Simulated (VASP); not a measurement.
Set up this calculation in VASP 6.6.1, as the native input.

| Quantity | Value |
| --- | --- |
| Task | single point |
| Functional | PBE |
| Potentials or basis | VASP PAW PBE potentials, release 64 (Sb) |
| Cutoff | 520 eV |
| k mesh | 14 × 10 × 10 |
| Occupations | gaussian, width 0.1 eV |
| Spin | no spin polarisation |
| Dipole correction | no |
| Further INCAR settings | ALGO = Normal; EDIFF = 1e-07; NBANDS = 12 |

The structure of Sb lies in POSCAR:

```
Sb
1.0
    3.0482684069      0.0000000000      0.0000000000
    0.0000000000      4.3084953933      0.0000000000
   -0.0093062883      0.0000000000      4.4478683647
Sb
2
Direct
    0.0001822398      0.7500000000      0.7499297071
    0.9998177602      0.2500000000      0.2500702929
```

This cell differs from its parent crystal: biaxial strain in the a-b plane: -2.0 %.

These files were run (other wordings do the same):

INCAR

```
PREC = Accurate
ENCUT = 520
EDIFF = 1E-7
ISMEAR = 0
SIGMA = 0.1
LREAL = F
LASPH = T
NELM = 60
ALGO = Normal
ISIF = 2
LWAVE = F
LCHARG = F
GGA = PE
NBANDS = 12
```

KPOINTS

```
Automatic mesh
0
Gamma
  14 10 10
```

Potentials or basis: VASP PAW PBE potentials, release 64 (Sb).

The run is started by

```sh
$ cat potpaw_PBE.64/Sb/POTCAR > POTCAR
$ mpirun -np 1 vasp_std > vasp.out
```

Results of the run:

```json
{"Pressure": "1.7 GPa", "Band gap on the k mesh": "zero (bands 5 and 6 overlap by 8.67 eV)"}
```

Caveat: the cell differs from its parent crystal (biaxial strain in the a-b plane: -2.0 %); spin-orbit coupling is left out, which moves the levels of the heavy elements.

It took 56 s on 1 thread of Intel(R) Xeon(R) 6975P-C (Granite Rapids), on a shared host, peak memory 0.37 GiB.
